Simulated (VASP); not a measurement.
Runs of VASP 6.6.1 on HgTe. The structure is that of space group F-43m (No. 216), or close to it. The cells are those of the table. 

```csv
cell,gap on the mesh (eV),pressure (GPa)
"a = 4.607 Å, angles 60.0°, 2 atoms",none,(a)
"a = 4.795 Å, angles 60.0°, 2 atoms",none,-1.7
"a = 4.557 Å, angles 60.0°, 2 atoms",none,4.2
"a = 4.840 Å, angles 60.0°, 2 atoms",none,-2.3
```

Alike in all rows: task single point; level PBE; potentials or basis VASP PAW PBE potentials, release 64 (Hg, Te); no spin polarisation; k mesh 12 × 12 × 12; cutoff (eV) 500; smearing gaussian 0.1 eV.

Estimate the missing entries.

(a) 2.5.

Caveats: semilocal functionals underestimate gaps, and a narrow one can read as zero; spin-orbit coupling is left out, which moves the levels of the heavy elements; the cell stands under pressure (at least some runs).

A k mesh can miss the band edges, and the runs leave out spin-orbit coupling on Hg, Te.

A gap of «none» marks levels without a gap at the run's occupations.

Timing: 4 timed runs behind this (PBE single point; inputs of 2 atoms) took 50 s to 1.7 min of wall time each, on one MPI rank of Intel Xeon (Emerald Rapids) or Intel Xeon 8481C. Launch command: `mpirun -np 1 vasp_std > vasp.out`. The hosts were shared with other jobs.
